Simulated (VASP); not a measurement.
# C3BrN (Cmcm) in VASP: single point with PBE

Aim: the single point of C3BrN with PBE.

Everything below comes from runs of VASP 6.6.1. Logs are shortened: lines on timing, memory, paths and dates and some standing lists are left out, and cuts for length are marked.

## Step 1: The cell of the first run

Symmetry: Cmcm, No. 63, orthorhombic system. Conventional cell: a = 3.641 Å, b = 11.723 Å, c = 8.829 Å, α = 90.00°, β = 90.00°, γ = 90.00°. C (site symmetry m) has 2 N at 2.52 Å and 3 Br at 2.80 to 3.01 Å and 11 C at 3.31 to 3.64 Å within 3.7 Å. C (site symmetry m2m) has 2 N at 2.41 Å and 2 Br at 2.64 Å within 3.2 Å. Br (site symmetry m2m) has 8 C at 2.64 to 3.01 Å within 3.5 Å. N (site symmetry 2/m) has 6 C at 2.41 to 2.52 Å within 3.2 Å.

## Step 2: Single point, PBE

Contents of INCAR:

```
PREC     = Accurate       # precision mode
ENCUT    = 600            # plane-wave cutoff, eV
EDIFF    = 1E-6           # SCF threshold, eV
ISMEAR   = 0              # smearing method
SIGMA    = 0.1            # smearing width, eV
LREAL    = F              # projectors in reciprocal space
LASPH    = T              # aspherical terms in the spheres
NELM     = 120            # most SCF steps
ALGO     = Normal         # electronic algorithm
ISIF     = 2              # what is computed and relaxed
LWAVE    = F              # write WAVECAR
LCHARG   = F              # write CHGCAR
GGA      = PE             # functional
NBANDS   = 35             # bands
GGA_COMPAT= F
```

Contents of KPOINTS:

```
Automatic mesh
0
Gamma
  6 6 2
```

Contents of POSCAR:

```
C3BrN
1.0
    1.8206811979     -5.8613703278      0.0000000000
    1.8206811979      5.8613703278      0.0000000000
    0.0000000000      0.0000000000      8.8291762665
C Br N
6 2 2
Direct
    0.6415000000      0.3585000000      0.5611000000
    0.3585000000      0.6415000000      0.0611000000
    0.3585000000      0.6415000000      0.4389000000
    0.6415000000      0.3585000000      0.9389000000
    0.9165000000      0.0835000000      0.7500000000
    0.0835000000      0.9165000000      0.2500000000
    0.2534900000      0.7465100000      0.7500000000
    0.7465100000      0.2534900000      0.2500000000
    0.0000000000      0.0000000000      0.5000000000
    0.0000000000      0.0000000000      0.0000000000
```

Potentials or basis: VASP PAW PBE potentials, release 64 (C, Br, N).

The run is started by

```
$ cat potpaw_PBE.64/C/POTCAR potpaw_PBE.64/Br/POTCAR potpaw_PBE.64/N/POTCAR > POTCAR
$ mpirun -np 1 vasp_std > vasp.out
```

OUTCAR:

```text
PREC = Accurate
   ENCUT = 600
   EDIFF = 1E-6
   ISMEAR = 0
   LREAL = F
   LASPH = T
   NELM = 120
   ISIF = 2
   GGA = PE

 ion  position               nearest neighbor table
   1  0.642  0.358  0.561-
   2  0.358  0.642  0.061-
   3  0.358  0.642  0.439-
   4  0.642  0.358  0.939-
   5  0.916  0.084  0.750-
   6  0.084  0.916  0.250-
   7  0.253  0.747  0.750-
   8  0.747  0.253  0.250-
   9  0.000  0.000  0.500-
  10  0.000  0.000  0.000-

  LATTYP: Found a base centered orthorhombic cell.
 ALAT       =     3.6413623958
 B/A-ratio  =     3.2193282023
 C/A-ratio  =     2.4246903512

  Lattice vectors:

 A1 = (   1.8206811979,  -5.8613703278,   0.0000000000)
 A2 = (   1.8206811979,   5.8613703278,   0.0000000000)
 A3 = (   0.0000000000,   0.0000000000,   8.8291762665)

Analysis of symmetry for initial positions (statically):
=====================================================================
 Subroutine PRICEL returns:
 Original cell was already a primitive cell.

 Routine SETGRP: Setting up the symmetry group for a
 base centered orthorhombic supercell.

 Subroutine GETGRP returns: Found  8 space group operations
 (whereof  4 operations were pure point group operations)
 out of a pool of  8 trial point group operations.

The static configuration has the point symmetry C_2h.
 The point group associated with its full space group is D_2h.

Analysis of symmetry for dynamics (positions and initial velocities):
=====================================================================
 Subroutine PRICEL returns:
 Original cell was already a primitive cell.

 Routine SETGRP: Setting up the symmetry group for a
 base centered orthorhombic supercell.

 Subroutine GETGRP returns: Found  8 space group operations
 (whereof  4 operations were pure point group operations)
 out of a pool of  8 trial point group operations.

The dynamic configuration has the point symmetry C_2h.
 The point group associated with its full space group is D_2h.

 Subroutine INISYM returns: Found  8 space group operations
 (whereof  4 operations are pure point group operations),
 and found     1 'primitive' translations

----------------------------------------------------------------------------------------

                                     Primitive cell

  volume of cell :     188.4444

  direct lattice vectors                    reciprocal lattice vectors
     1.820681198 -5.861370328  0.000000000     0.274622488 -0.085304284  0.000000000
     1.820681198  5.861370328  0.000000000     0.274622488  0.085304284  0.000000000
     0.000000000  0.000000000  8.829176266     0.000000000  0.000000000  0.113260849

  length of vectors
     6.137633269  6.137633269  8.829176266     0.287566221  0.287566221  0.113260849

  position of ions in fractional coordinates (direct lattice)
     0.641500000  0.358500000  0.561100000
     0.358500000  0.641500000  0.061100000
     0.358500000  0.641500000  0.438900000
     0.641500000  0.358500000  0.938900000
     0.916500000  0.083500000  0.750000000
     0.083500000  0.916500000  0.250000000
     0.253490000  0.746510000  0.750000000
     0.746510000  0.253490000  0.250000000
     0.000000000  0.000000000  0.500000000
     0.000000000  0.000000000  0.000000000

  ion indices of the primitive-cell ions
   primitive index   ion index
                 1           1
                 2           2
                 3           3
                 4           4
                 5           5
                 6           6
                 7           7
                 8           8
                 9           9
                10          10

----------------------------------------------------------------------------------------

 KPOINTS: Automatic mesh

Automatic generation of k-mesh.
 Grid dimensions read from file:
 generate k-points for:    6    6    2

 Generating k-lattice:

  Cartesian coordinates                     Fractional coordinates (reciprocal lattice)
     0.045770415 -0.014217381  0.000000000     0.166666667  0.000000000  0.000000000
     0.045770415  0.014217381  0.000000000     0.000000000  0.166666667  0.000000000
     0.000000000  0.000000000  0.056630425     0.000000000  0.000000000  0.500000000

  Length of vectors
     0.047927704  0.047927704  0.056630425

  Shift w.r.t. Gamma in fractional coordinates (k-lattice)
     0.000000000  0.000000000  0.000000000

 Subroutine IBZKPT returns following result:
 ===========================================

 Found     26 irreducible k-points:

 Following reciprocal coordinates:
            Coordinates               Weight
  0.000000  0.000000  0.000000      1.000000
  0.166667 -0.000000  0.000000      4.000000
  0.333333  0.000000  0.000000      4.000000
  0.500000 -0.000000  0.000000      2.000000
  0.166667  0.166667  0.000000      2.000000
  0.333333  0.166667  0.000000      4.000000
[... 16 lines left out ...]
  0.333333  0.333333  0.500000      2.000000
  0.500000  0.333333  0.500000      4.000000
 [... further k-points ...]
   k-points           NKPTS =     26   k-points in BZ     NKDIM =     26   number of bands    NBANDS=     35
   number of dos      NEDOS =    301   number of ions     NIONS =     10
   total plane-waves  NPLWV = 180000
   dimension x,y,z NGX =    50 NGY =   50 NGZ =   72
   dimension x,y,z NGXF=   100 NGYF=  100 NGZF=  144
   ions per type =               6   2   2
   NGX,Y,Z   is equivalent  to a cutoff of  13.54, 13.54, 13.56 a.u.
   NGXF,Y,Z  is equivalent  to a cutoff of  27.09, 27.09, 27.11 a.u.
 SYSTEM =  unknown system
   PREC   = accura    normal or accurate (medium, high low for compatibility)
   ISTART =      0    job   : 0-new  1-cont  2-samecut
   ICHARG =      2    charge: 1-file 2-atom 10-const
   ISPIN  =      1    spin polarized calculation?
   LNONCOLLINEAR =      F non collinear calculations
   LSORBIT =      F    spin-orbit coupling
   LASPH  =      T    aspherical Exc in radial PAW
   ENCUT  =  600.0 eV  44.10 Ry    6.64 a.u.  12.26 12.26 17.63*2*pi/ulx,y,z
   NELM   =    120;   NELMIN=  2; NELMDL= -5     # of ELM steps
   EDIFF  = 0.1E-05   stopping-criterion for ELM
   LREAL  =      F    real-space projection
   EDIFFG = 0.1E-04   stopping-criterion for IOM
   NSW    =      0    number of steps for IOM
   IBRION =     -1    ionic relax: 0-MD 1-quasi-New 2-CG
   NFREE  =      0    steps in history (QN), initial steepest desc. (CG)
   ISIF   =      2    stress and relaxation
   ISYM   =      2    0-nonsym 1-usesym 2-fastsym
   POTIM  = 0.5000    time-step for ionic-motion
   TEBEG  =    0.0;   TEEND  =   0.0 temperature during run
   PSTRESS=    0.0 pullay stress
   NELECT =      48.0000    total number of electrons
   NUPDOWN=      -1.0000    fix difference up-down
   EMIN   =  10.00;   EMAX   =-10.00  energy-range for DOS
   EFERMI =   0.00;   METHOD = LEGACY
   ISMEAR =     0;   SIGMA  =   0.10  broadening in eV -4-tet -1-fermi 0-gaus
   EFERMI_NEDOS =   21; number of points for ismear=-14 and -15
   IALGO  =     38    algorithm
   IMIX   =      4    mixing-type and parameters
     AMIX     =   0.40;   BMIX     =  1.00
     AMIX_MAG =   1.60;   BMIX_MAG =  1.00
  volume/ion in A,a.u.               =      18.84       127.17
  Fermi-wavevector in a.u.,A,eV,Ry     =   1.037753  1.961070 14.652551  1.076932
  Thomas-Fermi vector in A             =   2.172206
   LORBIT       =      0    0 simple, 1 ext, 2 COOP (PROOUT), +10 PAW based schemes
   GGA     = PE    functional components
   LHFCALC =     F    Hartree Fock is set to
   AEXX    =    0.0000 exact exchange contribution
   IVDW    =     0    specifies the selected vdW correction
   LEPSILON=     F    determine dielectric tensor
   LRPA    =     F    only Hartree local field effects (RPA)
 non-spin polarized calculation
 Gauss-broadening in eV      SIGMA  =   0.10
  energy-cutoff  :      600.00
  volume of cell :      188.44
 maximum number of plane-waves:      6320
 NGX is ok and might be reduce to    50

 number of electron      48.0000001 magnetization

 Free energy of the ion-electron system (eV)
  ---------------------------------------------------
  ext. energy  EPLUGINS =         0.00000000
  ---------------------------------------------------
  free energy    TOTEN  =       -29.80572116 eV

  energy without entropy =      -29.74650546  energy(sigma->0) =      -29.77611331

 E-fermi :   0.5359     XC(G=0):  -8.8122

 val. band max:        0.5321392442   @ k =   0.3333   0.1667   0.0000
 cond. band min:       0.5609872458   @ k =   0.3333   0.0000   0.5000
 fundamental gap:      0.0288480017
 Fermi energy:         0.5358582793

 k-point     1 :       0.0000    0.0000    0.0000
  band No.  band energies     occupation
      1     -15.3358      2.00000
      2     -15.1981      2.00000
      3     -12.1258      2.00000
      4     -12.0452      2.00000
      5      -8.7915      2.00000
      6      -8.2997      2.00000
[... 27 lines left out ...]
     34       2.0209      0.00000
     35       2.2462      0.00000

 k-point     2 :       0.1667   -0.0000    0.0000
  band No.  band energies     occupation
      1     -15.2266      2.00000
      2     -15.1053      2.00000
      3     -12.0602      2.00000
      4     -11.9442      2.00000
      5      -8.6604      2.00000
      6      -8.3347      2.00000
[... 27 lines left out ...]
     34       2.0825      0.00000
     35       2.3554      0.00000

 k-point     3 :       0.3333    0.0000    0.0000
  band No.  band energies     occupation
      1     -14.9826      2.00000
      2     -14.9099      2.00000
      3     -11.9050      2.00000
      4     -11.7222      2.00000
      5      -8.6281      2.00000
      6      -8.3309      2.00000
[... 27 lines left out ...]
     34       2.2219      0.00000
     35       2.5181      0.00000

 k-point     4 :       0.5000   -0.0000    0.0000
  band No.  band energies     occupation
      1     -14.8262      2.00000
      2     -14.8250      2.00000
      3     -11.8096      2.00000
      4     -11.5988      2.00000
      5      -8.8801      2.00000
      6      -8.5235      2.00000
[... 27 lines left out ...]
     34       2.3357      0.00000
     35       2.5266      0.00000

 k-point     5 :       0.1667    0.1667    0.0000
  band No.  band energies     occupation
      1     -14.9861      2.00000
      2     -14.9111      2.00000
      3     -11.8958      2.00000
      4     -11.7272      2.00000
      5      -8.5974      2.00000
      6      -8.3573      2.00000
[... 638 lines left out ...]
 k-point    22 :      -0.1667    0.1667    0.5000
  band No.  band energies     occupation
      1     -15.2638      2.00000
      2     -15.2638      2.00000
      3     -12.0958      2.00000
      4     -12.0958      2.00000
      5      -8.5994      2.00000
      6      -8.5994      2.00000
[... 27 lines left out ...]
     34       1.8039      0.00000
     35       2.5434      0.00000

 k-point    23 :       0.3333    0.3333    0.5000
  band No.  band energies     occupation
      1     -14.9394      2.00000
      2     -14.9394      2.00000
      3     -11.8269      2.00000
      4     -11.8269      2.00000
      5      -8.5542      2.00000
      6      -8.5542      2.00000
[... 27 lines left out ...]
     34       2.0245      0.00000
     35       2.7652      0.00000

 k-point    24 :       0.5000    0.3333    0.5000
  band No.  band energies     occupation
      1     -15.1524      2.00000
      2     -15.1524      2.00000
      3     -12.0341      2.00000
      4     -12.0341      2.00000
      5      -8.5005      2.00000
      6      -8.5005      2.00000
[... 27 lines left out ...]
     34       1.8587      0.00000
     35       2.5599      0.00000

 [... further k-points ...]
[... 5 lines left out ...]
  --------------------------------------------------------------------------------------
  -------------------------------------------------------------------------------------
  Total      -21.3890277    -21.6130172    -20.2574986      0.0000000      0.0000000      0.0000000
  in kB     -181.8521220   -183.7565082   -172.2317240      0.0000000      0.0000000      0.0000000
  external PRESSURE =    -179.2801181 kB  Pullay stress =       0.0000000 kB

 VOLUME and BASIS-vectors are now :
 -----------------------------------------------------------------------------
  energy-cutoff  :      600.00
  volume of cell :      188.44
      direct lattice vectors                 reciprocal lattice vectors
     1.820681198 -5.861370328  0.000000000     0.274622488 -0.085304284  0.000000000
     1.820681198  5.861370328  0.000000000     0.274622488  0.085304284  0.000000000
     0.000000000  0.000000000  8.829176266     0.000000000  0.000000000  0.113260849

 POSITION                                       TOTAL-FORCE (eV/Angst)
 -----------------------------------------------------------------------------------
      1.82068     -1.65877      4.95405         0.000000      1.295814     -0.165805
      1.82068      1.65877      0.53946         0.000000     -1.295814     -0.165805
      1.82068      1.65877      3.87513         0.000000     -1.295814      0.165805
      1.82068     -1.65877      8.28971         0.000000      1.295814      0.165805
      1.82068     -4.88252      6.62188         0.000000     -0.218487      0.000000
      1.82068      4.88252      2.20729         0.000000      0.218487      0.000000
      1.82068      2.88977      6.62188         0.000000     -0.732264      0.000000
      1.82068     -2.88977      2.20729         0.000000      0.732264      0.000000
      0.00000      0.00000      4.41459         0.000000      0.000000      0.000000
      0.00000      0.00000      0.00000         0.000000      0.000000      0.000000
 -----------------------------------------------------------------------------------
    total drift:                                0.000000      0.000000     -0.000000

  FREE ENERGIE OF THE ION-ELECTRON SYSTEM (eV)
  ---------------------------------------------------
  free  energy   TOTEN  =       -29.8057211637 eV

  energy  without entropy=      -29.7465054612  energy(sigma->0) =      -29.77611331
```

Wall time 8.3 min (1 thread of Intel Xeon (Emerald Rapids), shared host); peak memory 0.54 GiB.

What came out:

* Free energy: -29.8057 eV
* Pressure: -17.9 GPa
* Largest force: 1.306 eV/Å
* Band gap on the k mesh: zero (bands 24 and 25 overlap by 0.38 eV)

Forces in eV/Å, atoms in the order of the input:
```
C    0.000  1.296 -0.166
C    0.000 -1.296 -0.166
C    0.000 -1.296  0.166
C    0.000  1.296  0.166
C    0.000 -0.218  0.000
C    0.000  0.218  0.000
Br   0.000 -0.732  0.000
Br   0.000  0.732  0.000
N    0.000  0.000  0.000
N    0.000  0.000  0.000
```

Stress tensor (GPa, compression positive):
```
-18.19   0.00   0.00
  0.00 -18.38   0.00
  0.00   0.00 -17.22
```

Caveat: the cell stands under tension; forces of over 1 eV/Å act on the atoms, so gaps and moduli don't describe the material at rest.

The gap in the log of VASP goes by the Fermi energy; the results here count the filled bands.